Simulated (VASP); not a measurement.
A run of VASP 6.6.1 is set up as follows.

The input INCAR:

```
GGA = BO ; LUSE_VDW = T
AGGAC = 0.0 ; PARAM1 = 0.1833333333
PARAM2 = 0.22 ; ISMEAR = 2
SIGMA = 0.05 ; LWAVE = F
LCHARG = F ; ISIF = 2
PREC = Accurate ; LASPH = T
LREAL = F ; ALGO = Normal
EDIFF = 1E-8 ; NELM = 120
GGA_COMPAT = F ; ENCUT = 610
NBANDS = 26
```

The input KPOINTS:

```
Automatic mesh
0
Gamma
  28 28 28
  0 0 0
```

The input POSCAR:

```
Rh
1.0
    0.0000000000      1.8978500000      1.9168285000
    1.8978500000      0.0000000000      1.9168285000
    1.8978500000      1.8978500000      0.0000000000
Rh
1
Direct
    0.0000000000      0.0000000000      0.0000000000
```

Potentials or basis: VASP PAW PBE potentials, release 64 (Rh_pv).

Command:

```console
$ cat potpaw_PBE.64/Rh_pv/POTCAR > POTCAR
$ mpirun -np 1 vasp_std > vasp.out
```

(1) Estimate the pressure.

Answers

(1) 4.6 GPa.

Caveat: the cell differs from its parent crystal (cell strained by +1.0% along z); the cell stands under pressure; the PAW data sets were made with another functional, which shifts forces and pressure a little.

The optB88-vdW single point behind this needed 8 min of wall time on one MPI rank of Intel Xeon Platinum 8259CL (Skylake/Cascade Lake). The host was shared, so the time is rough.
